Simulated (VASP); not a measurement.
A run of VASP 6.6.1 is set up as follows.

INCAR

```
SYSTEM = RuBrCl4
PREC = Accurate ; ENCUT = 600
EDIFF = 1E-7 ; ISMEAR = 0
SIGMA = 0.1 ; LREAL = .False.
LASPH = .True. ; NELM = 60
ALGO = Normal ; ISIF = 3
LWAVE = .False. ; LCHARG = .False.
GGA = PE ; IBRION = 2
NSW = 100 ; EDIFFG = -0.01
```

File KPOINTS:

```
regular mesh
0
Gamma
  6 6 6
  0 0 0
```

Contents of POSCAR:

```
RuBrCl4
1.0
    5.9681175525      0.0000000000      0.0000000000
    0.0000000000      5.9681175525      0.0000000000
    0.0000000000      0.0000000000      5.9681175525
Ru Br Cl
1 1 4
Direct
    0.0000000000      0.0000000000      0.0000000000
    0.5000000000      0.5000000000      0.5000000000
    0.2111962263      0.2111962263      0.2111962263
    0.2111962263      0.7888037737      0.7888037737
    0.7888037737      0.7888037737      0.2111962263
    0.7888037737      0.2111962263      0.7888037737
```

Potentials or basis: VASP PAW PBE potentials, release 64 (Ru_pv, Br, Cl).

Command:

```console
$ cat potpaw_PBE.64/Ru_pv/POTCAR potpaw_PBE.64/Br/POTCAR potpaw_PBE.64/Cl/POTCAR > POTCAR
$ mpirun -np 1 vasp_std > vasp.out
```

Task: What does it give for the relaxed cell?

Result: a = 5.997 Å, b = 5.997 Å, c = 5.997 Å, α = 90.00°, β = 90.00°, γ = 90.00°.

Task: Estimate the relaxed volume.

Result: 35.94 Å³/atom.

Task: Predict the band gap on the k mesh.

Result: Zero (an odd number of electrons rules out a gap without spin polarisation).

The path:
```csv
step,energy change (eV),largest force (eV/Å),pressure (GPa),volume (Å³)
1,0.0000,0.0267,0.13,212.57
2,-0.0006,0.0515,0.03,213.46
3,-0.0008,0.0761,-0.07,214.34
4,-0.0012,0.0609,-0.06,214.61
5,-0.0017,0.0249,-0.03,215.24
6,-0.0014,0.0475,0.04,216.51
7,-0.0018,0.0006,0.00,215.66
```

Caveat: an odd number of electrons without spin polarisation forces a metal; a magnetic or distorted state may lie lower.

Timing: the PBE cell relaxation behind this (6 atoms in its input) took 5.8 min on one MPI rank of Intel Xeon 6975P-C (Granite Rapids). The host was shared with other jobs, which can slow a run.
